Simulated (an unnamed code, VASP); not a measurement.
## Two plane-wave programs on SrO

```
Sr O
1.0
     3.43781    0.00000    0.00000
    -1.71891    2.97723    0.00000
     0.00000    0.00000    6.03493
Sr O
2 2
Direct
  0.00000 0.00000 0.00000
  0.00000 0.00000 0.50000
  0.33333 0.66667 0.25000
  0.66667 0.33333 0.75000
```

Change from the starting cell: hydrostatic strain -3.5%.

Alike in both runs: task single point; functional HSE06; k mesh 6 × 6 × 4; no spin polarisation.

|  | VASP | unnamed code |
| --- | --- | --- |
| version | VASP 6.6.1 | unnamed code |
| potentials or method | VASP PAW PBE potentials, release 64 (Sr_sv, O) | plane waves, PAW |
| plane-wave cutoff (eV) | 520 | 420 |
| occupations | gaussian, width 0.01 eV | fixed |
| valence electrons in the cell | 32 | 32 |

The unnamed code gave:

* gap on the k mesh at the Fermi level (eV): 5.09
* pressure (GPa): 11.8
* traceless stress, the component that is largest in VASP (GPa): 0.98

Q: What did VASP give for the same quantities?

A: gap on the k mesh at the Fermi level (eV): 5.06; pressure (GPa): 12.7; traceless stress, the component that is largest in VASP (GPa): 1.16.

The unnamed code's warnings: stress exchange threshold loose, stress scf threshold loose.

Cost of the runs:

|  | VASP | unnamed code |
| --- | --- | --- |
| wall time | not given | 92 s |
| run on | 4 cores (one MPI rank each) | 4 threads |
| processor | Intel Xeon 6975P-C (Granite Rapids) | not recorded |
| launch command | `mpirun -np 4 vasp_std > vasp.out` | `dft run input.yaml --threads 4 --pin off --max-ram 3686MiB --backend cpu --events-out ev --progress --plain --runs-dir out` |

Each run was timed once on a shared host, so it is rough. A run may also have computed things that aren't shown. The unnamed code was a development build.
